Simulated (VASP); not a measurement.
# GeH in VASP: settings compared

Aim: see how the results for GeH move with the level of theory and the settings. Levels: PBE, r2SCAN. Tasks: single point.

Everything below comes from runs of VASP 6.6.1. Logs are shortened: lines on timing, memory, paths and dates and some standing lists are left out, and cuts for length are marked.

**1. The cell of the first run**

The cell holds a slab with vacuum, 4 atoms: a = 4.012 Å, b = 4.012 Å, c = 31.372 Å, α = 90.00°, β = 90.00°, γ = 120.00°.

**2. Single point, PBE**

Input file INCAR:

```
PREC = Accurate
ENCUT = 410
EDIFF = 1E-6
ISMEAR = 0
SIGMA = 0.01
LREAL = F
LASPH = T
NELM = 120
ALGO = Normal
ISIF = 2
LWAVE = F
LCHARG = F
LDIPOL = T
IDIPOL = 3
DIPOL = 0.5 0.5 0.319
GGA = PE
NBANDS = 23
GGA_COMPAT = F
NELMDL = -8
```

Input file KPOINTS:

```
Automatic mesh
0
Gamma
  6 6 1
```

Input file POSCAR:

```
GeH
1.0
    4.0118177241      0.0000000000      0.0000000000
   -2.0059088620      3.4743360644      0.0000000000
    0.0000000000      0.0000000000     31.3716000000
Ge H
2 2
Direct
    0.3333333333      0.6666666667      0.3304570051
    0.6666666667      0.3333333333      0.3070622799
    0.3333333333      0.6666666667      0.3793750037
    0.6666666667      0.3333333333      0.2581442813
```

Potentials or basis: VASP PAW PBE potentials, release 64 (Ge_d, H).

On the command line:

```sh
$ cat potpaw_PBE.64/Ge_d/POTCAR potpaw_PBE.64/H/POTCAR > POTCAR
$ mpirun -np 1 vasp_std > vasp.out
```

OUTCAR:

```text
PREC = Accurate
   ENCUT = 410
   EDIFF = 1E-6
   ISMEAR = 0
   LREAL = F
   LASPH = T
   NELM = 120
   ISIF = 2
   GGA = PE
   NELMDL = -8

 ion  position               nearest neighbor table
   1  0.333  0.667  0.330-   3 1.53   2 2.43   2 2.43   2 2.43
   2  0.667  0.333  0.307-   4 1.53   1 2.43   1 2.43   1 2.43
   3  0.333  0.667  0.379-   1 1.53
   4  0.667  0.333  0.258-   2 1.53

  LATTYP: Found a hexagonal cell.
 ALAT       =     4.0118177241
 C/A-ratio  =     7.8197969493

  Lattice vectors:

 A1 = (   4.0118177241,   0.0000000000,   0.0000000000)
 A2 = (  -2.0059088620,   3.4743360644,   0.0000000000)
 A3 = (   0.0000000000,   0.0000000000,  31.3716000000)

Analysis of symmetry for initial positions (statically):
=====================================================================
 Subroutine PRICEL returns:
 Original cell was already a primitive cell.

 Routine SETGRP: Setting up the symmetry group for a
 hexagonal supercell.

 Subroutine GETGRP returns: Found 12 space group operations
 (whereof  6 operations were pure point group operations)
 out of a pool of 24 trial point group operations.

The static configuration has the point symmetry C_3v.
 The point group associated with its full space group is D_3d.

Analysis of symmetry for dynamics (positions and initial velocities):
=====================================================================
 Subroutine PRICEL returns:
 Original cell was already a primitive cell.

 Routine SETGRP: Setting up the symmetry group for a
 hexagonal supercell.

 Subroutine GETGRP returns: Found 12 space group operations
 (whereof  6 operations were pure point group operations)
 out of a pool of 24 trial point group operations.

The dynamic configuration has the point symmetry C_3v.
 The point group associated with its full space group is D_3d.

 Subroutine INISYM returns: Found 12 space group operations
 (whereof  6 operations are pure point group operations),
 and found     1 'primitive' translations

----------------------------------------------------------------------------------------

                                     Primitive cell

  volume of cell :     437.2700

  direct lattice vectors                    reciprocal lattice vectors
     4.011817724  0.000000000  0.000000000     0.249263568  0.143912388  0.000000000
    -2.005908862  3.474336064  0.000000000     0.000000000  0.287824776  0.000000000
     0.000000000  0.000000000 31.371600000     0.000000000  0.000000000  0.031875964

  length of vectors
     4.011817724  4.011817724 31.371600000     0.287824776  0.287824776  0.031875964

  position of ions in fractional coordinates (direct lattice)
     0.333333333  0.666666667  0.330457005
     0.666666667  0.333333333  0.307062280
     0.333333333  0.666666667  0.379375004
     0.666666667  0.333333333  0.258144281

  ion indices of the primitive-cell ions
   primitive index   ion index
                 1           1
                 2           2
                 3           3
                 4           4

----------------------------------------------------------------------------------------

 KPOINTS: Automatic mesh

Automatic generation of k-mesh.
 Grid dimensions read from file:
 generate k-points for:    6    6    1

 Generating k-lattice:

  Cartesian coordinates                     Fractional coordinates (reciprocal lattice)
     0.041543928  0.023985398  0.000000000     0.166666667 -0.000000000  0.000000000
     0.000000000  0.047970796  0.000000000     0.000000000  0.166666667  0.000000000
     0.000000000  0.000000000  0.031875964     0.000000000  0.000000000  1.000000000

  Length of vectors
     0.047970796  0.047970796  0.031875964

  Shift w.r.t. Gamma in fractional coordinates (k-lattice)
     0.000000000  0.000000000  0.000000000

 Subroutine IBZKPT returns following result:
 ===========================================

 Found      7 irreducible k-points:

 Following reciprocal coordinates:
            Coordinates               Weight
  0.000000  0.000000  0.000000      1.000000
  0.166667  0.000000  0.000000      6.000000
  0.333333  0.000000  0.000000      6.000000
  0.500000  0.000000  0.000000      3.000000
  0.166667  0.166667  0.000000      6.000000
  0.333333  0.166667  0.000000     12.000000
  0.333333  0.333333  0.000000      2.000000
   k-points           NKPTS =      7   k-points in BZ     NKDIM =      7   number of bands    NBANDS=     23
   number of dos      NEDOS =    301   number of ions     NIONS =      4
   total plane-waves  NPLWV = 164640
   dimension x,y,z NGX =    28 NGY =   28 NGZ =  210
   dimension x,y,z NGXF=    56 NGYF=   56 NGZF=  420
   ions per type =               2   2
   NGX,Y,Z   is equivalent  to a cutoff of  11.60, 11.60, 11.13 a.u.
   NGXF,Y,Z  is equivalent  to a cutoff of  23.21, 23.21, 22.26 a.u.
 SYSTEM =  unknown system
   PREC   = accura    normal or accurate (medium, high low for compatibility)
   ISTART =      0    job   : 0-new  1-cont  2-samecut
   ICHARG =      2    charge: 1-file 2-atom 10-const
   ISPIN  =      1    spin polarized calculation?
   LNONCOLLINEAR =      F non collinear calculations
   LSORBIT =      F    spin-orbit coupling
   LASPH  =      T    aspherical Exc in radial PAW
   ENCUT  =  410.0 eV  30.13 Ry    5.49 a.u.   6.62  6.62 51.79*2*pi/ulx,y,z
   NELM   =    120;   NELMIN=  2; NELMDL= -8     # of ELM steps
   EDIFF  = 0.1E-05   stopping-criterion for ELM
   LREAL  =      F    real-space projection
   EDIFFG = 0.1E-04   stopping-criterion for IOM
   NSW    =      0    number of steps for IOM
   IBRION =     -1    ionic relax: 0-MD 1-quasi-New 2-CG
   NFREE  =      0    steps in history (QN), initial steepest desc. (CG)
   ISIF   =      2    stress and relaxation
   ISYM   =      2    0-nonsym 1-usesym 2-fastsym
   POTIM  = 0.5000    time-step for ionic-motion
   TEBEG  =    0.0;   TEEND  =   0.0 temperature during run
   PSTRESS=    0.0 pullay stress
   NELECT =      30.0000    total number of electrons
   NUPDOWN=      -1.0000    fix difference up-down
   EMIN   =  10.00;   EMAX   =-10.00  energy-range for DOS
   EFERMI =   0.00;   METHOD = LEGACY
   ISMEAR =     0;   SIGMA  =   0.01  broadening in eV -4-tet -1-fermi 0-gaus
   EFERMI_NEDOS =   21; number of points for ismear=-14 and -15
   IALGO  =     38    algorithm
   IMIX   =      4    mixing-type and parameters
     AMIX     =   0.40;   BMIX     =  1.00
     AMIX_MAG =   1.60;   BMIX_MAG =  1.00
  volume/ion in A,a.u.               =     109.32       737.71
  Fermi-wavevector in a.u.,A,eV,Ry     =   0.670191  1.266478  6.111141  0.449156
  Thomas-Fermi vector in A             =   1.745634
   LORBIT       =      0    0 simple, 1 ext, 2 COOP (PROOUT), +10 PAW based schemes
   GGA     = PE    functional components
   LHFCALC =     F    Hartree Fock is set to
   AEXX    =    0.0000 exact exchange contribution
   IVDW    =     0    specifies the selected vdW correction
   LEPSILON=     F    determine dielectric tensor
   LRPA    =     F    only Hartree local field effects (RPA)
 non-spin polarized calculation
 Gauss-broadening in eV      SIGMA  =   0.01
  energy-cutoff  :      410.00
  volume of cell :      437.27
 maximum number of plane-waves:      8335
 NGX is ok and might be reduce to    28
   NGX = 13   NGY = 13   NGZ =103

 dipolmoment           0.000000      0.000000     -0.000019 electrons x Angstroem

 number of electron      30.0000024 magnetization

 dipolmoment           0.000000      0.000000      0.000008 electrons x Angstroem

 Free energy of the ion-electron system (eV)
  ---------------------------------------------------
  ext. energy  EPLUGINS =         0.00000000
  ---------------------------------------------------
  free energy    TOTEN  =       -15.37020333 eV

  energy without entropy =      -15.37020333  energy(sigma->0) =      -15.37020333

 E-fermi :  -3.7150     XC(G=0):  -1.6491

 val. band max:       -3.8338288620   @ k =   0.0000   0.0000   0.0000
 cond. band min:      -2.6086033683   @ k =   0.0000   0.0000   0.0000
 fundamental gap:      1.2252254937
 Fermi energy:        -3.7149890777

 k-point     1 :       0.0000    0.0000    0.0000
  band No.  band energies     occupation
      1     -27.8632      2.00000
      2     -27.8632      2.00000
      3     -27.7894      2.00000
      4     -27.7894      2.00000
      5     -27.7622      2.00000
      6     -27.7126      2.00000
[... 15 lines left out ...]
     22       1.1769      0.00000
     23       1.6686      0.00000

 k-point     2 :       0.1667    0.0000    0.0000
  band No.  band energies     occupation
      1     -27.8758      2.00000
      2     -27.8708      2.00000
      3     -27.7828      2.00000
      4     -27.7692      2.00000
      5     -27.7637      2.00000
      6     -27.7044      2.00000
[... 15 lines left out ...]
     22       1.4907      0.00000
     23       1.9377      0.00000

 k-point     3 :       0.3333    0.0000    0.0000
  band No.  band energies     occupation
      1     -27.8909      2.00000
      2     -27.8732      2.00000
      3     -27.8001      2.00000
      4     -27.7618      2.00000
      5     -27.7394      2.00000
      6     -27.6744      2.00000
[... 15 lines left out ...]
     22       2.6502      0.00000
     23       2.7124      0.00000

 k-point     4 :       0.5000    0.0000    0.0000
  band No.  band energies     occupation
      1     -27.8960      2.00000
      2     -27.8676      2.00000
      3     -27.8164      2.00000
      4     -27.7640      2.00000
      5     -27.7274      2.00000
      6     -27.6536      2.00000
[... 15 lines left out ...]
     22       3.9418      0.00000
     23       4.0318      0.00000

 k-point     5 :       0.1667    0.1667    0.0000
  band No.  band energies     occupation
      1     -27.8960      2.00000
      2     -27.8661      2.00000
      3     -27.7937      2.00000
      4     -27.7565      2.00000
      5     -27.7429      2.00000
      6     -27.6945      2.00000
[... 15 lines left out ...]
     22       2.2382      0.00000
     23       2.5022      0.00000

 k-point     6 :       0.3333    0.1667    0.0000
  band No.  band energies     occupation
      1     -27.9124      2.00000
      2     -27.8515      2.00000
      3     -27.8140      2.00000
      4     -27.7484      2.00000
      5     -27.7244      2.00000
      6     -27.6811      2.00000
[... 15 lines left out ...]
     22       3.5494      0.00000
     23       3.6601      0.00000

 k-point     7 :       0.3333    0.3333    0.0000
  band No.  band energies     occupation
      1     -27.9248      2.00000
      2     -27.8289      2.00000
      3     -27.8289      2.00000
      4     -27.7145      2.00000
      5     -27.7145      2.00000
      6     -27.7110      2.00000
[... 15 lines left out ...]
     22       4.0285      0.00000
     23       4.0286      0.00000

------------------------ aborting loop because EDIFF is reached ----------------------------------------

 vacuum level on the upper side and lower side of the slab       (xc-potential included)        -0.005        -0.005

  FORCE on cell =-STRESS in cart. coord.  units (eV):
  Direction    XX          YY          ZZ          XY          YZ          ZX
  --------------------------------------------------------------------------------------
  -------------------------------------------------------------------------------------
  Total        0.6714931      0.6714931      0.6131203      0.0000000      0.0000000     -0.0000000
  in kB        2.4603815      2.4603815      2.2465008      0.0000000      0.0000000     -0.0000000
  external PRESSURE =       2.3890879 kB  Pullay stress =       0.0000000 kB

 VOLUME and BASIS-vectors are now :
 -----------------------------------------------------------------------------
  energy-cutoff  :      410.00
  volume of cell :      437.27
      direct lattice vectors                 reciprocal lattice vectors
     4.011817724  0.000000000  0.000000000     0.249263568  0.143912388  0.000000000
    -2.005908862  3.474336064  0.000000000     0.000000000  0.287824776  0.000000000
     0.000000000  0.000000000 31.371600000     0.000000000  0.000000000  0.031875964

 POSITION                                       TOTAL-FORCE (eV/Angst)
 -----------------------------------------------------------------------------------
     -0.00000      2.31622     10.36696        -0.000000      0.000000     -0.043069
      2.00591      1.15811      9.63304         0.000000      0.000000      0.043069
     -0.00000      2.31622     11.90160        -0.000000      0.000000      0.223100
      2.00591      1.15811      8.09840        -0.000000      0.000000     -0.223100
 -----------------------------------------------------------------------------------
    total drift:                               -0.000000      0.000001      0.000039

  FREE ENERGIE OF THE ION-ELECTRON SYSTEM (eV)
  ---------------------------------------------------
  free  energy   TOTEN  =       -15.3702033256 eV

  energy  without entropy=      -15.3702033256  energy(sigma->0) =      -15.37020333

 vacuum level on the upper side and lower side of the slab         1.015         1.015
```

It took 4.4 min on 1 thread of Intel Xeon 8481C, shared host; peak memory 0.4 GiB.

Results:

- Free energy: -15.3702 eV
- Largest force: 0.223 eV/Å
- Band gap on the k mesh: 1.23 eV

Forces on the atoms (eV/Å):
```
Ge   0.000  0.000 -0.043
Ge   0.000  0.000  0.043
H    0.000  0.000  0.223
H    0.000  0.000 -0.223
```

**3. Single point, r2SCAN**

POSCAR is that of step 2.

Input file INCAR.step1:

```
PREC = Accurate ; ENCUT = 450
ISMEAR = 0 ; SIGMA = 0.01
LREAL = F ; LASPH = T
NELM = 120 ; LDIPOL = T
IDIPOL = 3 ; DIPOL = 0.5 0.5 0.319
NBANDS = 23 ; GGA = PE
ALGO = Normal ; EDIFF = 1E-5
LWAVE = T ; LCHARG = F
GGA_COMPAT = F ; NELMDL = -8
```

Input file INCAR.step2:

```
PREC = Accurate ; ENCUT = 450
EDIFF = 1E-6 ; ISMEAR = 0
SIGMA = 0.01 ; LREAL = F
LASPH = T ; NELM = 120
ALGO = Normal ; ISIF = 2
LWAVE = F ; LCHARG = F
LDIPOL = T ; IDIPOL = 3
DIPOL = 0.5 0.5 0.319 ; METAGGA = R2SCAN
LMIXTAU = T ; NBANDS = 23
ISTART = 1 ; GGA_COMPAT = F
```

KPOINTS is that of step 2.

Potentials or basis: VASP PAW PBE potentials, release 64 (Ge_d, H).

On the command line:

```sh
$ cat potpaw_PBE.64/Ge_d/POTCAR potpaw_PBE.64/H/POTCAR > POTCAR
$ cp INCAR.step1 INCAR
$ mpirun -np 1 vasp_std > vasp.out
$ cp INCAR.step2 INCAR
$ mpirun -np 1 vasp_std > vasp.out
```

It took 7.7 min on 1 thread of Intel Xeon 8481C, shared host; peak memory 0.49 GiB.

Results (log left out):

```yaml
Free_energy: -34.2007 eV
Largest_force: 0.032 eV/Å
Band_gap_on_the_k_mesh: 1.52 eV
```

Forces in eV/Å, atoms in the order of the input:
```
Ge   0.000  0.000 -0.023
Ge   0.000  0.000  0.023
H    0.000  0.000  0.032
H    0.000  0.000 -0.032
```

Levels at points of the mesh, in eV from the valence-band top:
```
           k point  band 13  band 14  band 15  band 16  band 17  band 18
(0.00, 0.00, 0.00)    -2.66     0.00     0.00     1.52     4.38     4.46
(0.50, 0.00, 0.00)    -3.90    -3.00    -1.64     2.28     4.19     5.18
```

Caveat: the PAW data sets were made with another functional, which shifts forces and pressure a little.
